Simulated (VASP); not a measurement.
Crystal: TiBO3.

```
CELL_PARAMETERS angstrom
4.46193 0.00000 0.00000
0.00000 7.86076 0.00000
0.00000 0.00000 2.73593
ATOMIC_POSITIONS crystal
O 0.28360 0.08300 0.50000
O 0.71640 0.91700 0.50000
O 0.28360 0.41700 0.50000
O 0.71640 0.58300 0.50000
O 0.86400 0.25000 0.00000
O 0.13600 0.75000 0.00000
B 0.07440 0.25000 0.50000
B 0.92560 0.75000 0.50000
Ti 0.50000 0.00000 0.00000
Ti 0.50000 0.50000 0.00000
```

Base run:

| Item | Value |
| --- | --- |
| Program | VASP 6.6.1 |
| Functional | LDA |
| Potentials or basis | VASP PAW LDA potentials, release 64 (O, B, Ti_sv) |
| Cutoff | 600 eV |
| k mesh | 4 × 3 × 7 |
| Occupations | fermi-dirac, width 0.1 eV |
| Spin | no spin polarisation |

Its results: band gap on the k mesh zero (bands 33 and 34 overlap by 0.56 eV); pressure 2.0 GPa; largest force 8.247 eV/Å.

**Question.** The run is repeated on the same cell with these changes: functional from LDA to RPBE; potentials or basis from VASP PAW LDA potentials, release 64 (O, B, Ti_sv) to VASP PAW PBE potentials, release 64 (O, B, Ti_sv). What comes out?

**Answer.** Band gap on the k mesh zero (bands 33 and 34 overlap by 0.56 eV); pressure 18.2 GPa; largest force 8.692 eV/Å.

Caveats: semilocal functionals often make such compounds metallic where correlation or magnetic order opens a gap, which also shifts bond lengths; the stress differs along the axes, from -18 to 22 GPa (at least some runs); forces of over 1 eV/Å act on the atoms, so gaps and moduli don't describe the material at rest (at least some runs); the stress differs along the axes, from -4 to 42 GPa (at least some runs); the PAW data sets were made with another functional, which shifts forces and pressure a little (at least some runs).

Wall-clock times with 10 atoms in the input: LDA single point, 2.2 min; RPBE single point, 2.8 min. They ran on one MPI rank of Intel Xeon 8481C. Launch command: `mpirun -np 1 vasp_std > vasp.out`. This isn't a like-for-like benchmark. The hosts were shared with other jobs.
